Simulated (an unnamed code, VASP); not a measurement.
Ti3H: VASP beside the unnamed code

```
Ti H
1.0
     4.60374    0.00000    0.00000
    -2.30187    3.98696    0.00000
     0.00000    0.00000   22.49682
Ti H
6 2
Direct
  0.66667 0.33333 0.17780
  0.33333 0.66667 0.21957
  0.00000 0.00000 0.26135
  0.66667 0.33333 0.29805
  0.33333 0.66667 0.33046
  0.00000 0.00000 0.37769
  0.42941 0.00000 0.45459
  0.57059 0.00000 0.45459
```

Alike in both runs: task single point; functional PBE; k mesh 6 × 6 × 1; occupations gaussian, width 0.1 eV; no spin polarisation.

|  | VASP | unnamed code |
| --- | --- | --- |
| version | VASP 6.6.1 | unnamed code |
| potentials or method | VASP PAW PBE potentials, release 64 (Ti_sv, H) | scalar-relativistic, plane waves, PAW |
| plane-wave cutoff (eV) | 520 | 420 |
| valence electrons in the cell | 74 | 74 |

```csv
,VASP,unnamed code,unnamed code less VASP
gap on the k mesh at the Fermi level (eV),none,none,-
rms of the force components (eV/Å),1.477,1.467,-0.0103
```

Atom by atom the forces differ by 0.011 eV/Å (rms over components). A gap of «none» marks a metal or a gap that the smearing closes.

How long it took:

|  | VASP | unnamed code |
| --- | --- | --- |
| wall time | not given | 40 s |
| run on | 1 core | 1 thread |
| processor | AMD EPYC 7R13 | Arm Neoverse V1 |
| launch command | `mpirun -np 1 vasp_std > vasp.out` | `dft run input.yaml --threads 1 --pin off --max-ram 3072MiB --backend cpu --events-out ev --progress --plain --runs-dir out` |

Each run was timed once on a shared host, so it is rough. A time includes anything else that the run computed. The unnamed code was a development build. These times show the scale of the cost.
